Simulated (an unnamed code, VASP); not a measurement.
# One calculation of K, two programs

```
K
1.0
    -2.49008    2.49008    2.49008
     2.49008   -2.49008    2.49008
     2.49008    2.49008   -2.49008
K
1
Cartesian
  0.0000 0.0000 0.0000
```

Alike in both runs: task single point; functional LDA; k mesh 15 × 15 × 15; occupations fermi-dirac, width 0.1 eV; no spin polarisation.

|  | VASP | unnamed code |
| --- | --- | --- |
| version | VASP 6.6.1 | unnamed code |
| potentials or method | VASP PAW LDA potentials, release 64 (K_sv), cutoff 520 eV | plane waves (420 eV) with PAW, scalar-relativistic |
| valence electrons in the cell | 9 | 9 |

|  | VASP | unnamed code | unnamed code less VASP |
| --- | --- | --- | --- |
| pressure (GPa) | 0.2 | 0.2 | +0.02 |

LDA's correlation is that of Perdew and Zunger in VASP and of Perdew and Wang (1992) in the unnamed code.
